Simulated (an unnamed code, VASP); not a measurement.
Two plane-wave programs on LiH

```
Li H
1.0
     2.50732    0.00000    0.00000
     0.00000    2.50732    0.00000
     0.00000    0.00000    2.50732
Li H
1 1
Cartesian
  0.0000 0.0000 0.0000
  1.2537 1.2537 1.2537
```

Alike in both runs: functional PBE; k mesh 10 × 10 × 10; occupations gaussian, width 0.02 eV; no spin polarisation.

The unnamed code relaxed the structure, and its values are those at the end. VASP's run is a single point on that final structure, the one shown.

|  | VASP | unnamed code |
| --- | --- | --- |
| version | VASP 6.6.1 | unnamed code |
| potentials or method | VASP PAW PBE potentials, release 64 (Li_sv, H), cutoff 750 eV | scalar-relativistic, plane waves, PAW |
| valence electrons in the cell | 4 | 4 |

VASP gave:

| Quantity | Value |
| --- | --- |
| gap on the k mesh at the Fermi level (eV) | 0.72 |
| least direct gap on the mesh (eV) | 4.21 |
| pressure (GPa) | -0.2 |

Estimate the unnamed code's values.

gap on the k mesh at the Fermi level (eV): 0.71; least direct gap on the mesh (eV): 4.21; pressure (GPa): 0.0.

Time and hardware:

- unnamed code: 4.6 s of wall time on 1 thread of an Arm Neoverse V1, started by `dft run input.yaml --threads 1 --pin off --max-ram 2560MiB --backend cpu --events-out ev --progress --plain --runs-dir out`.

Each run was timed once on a shared host, so it is rough. The unnamed code's time covers its whole relaxation, of 7 steps. The unnamed code was a development build.
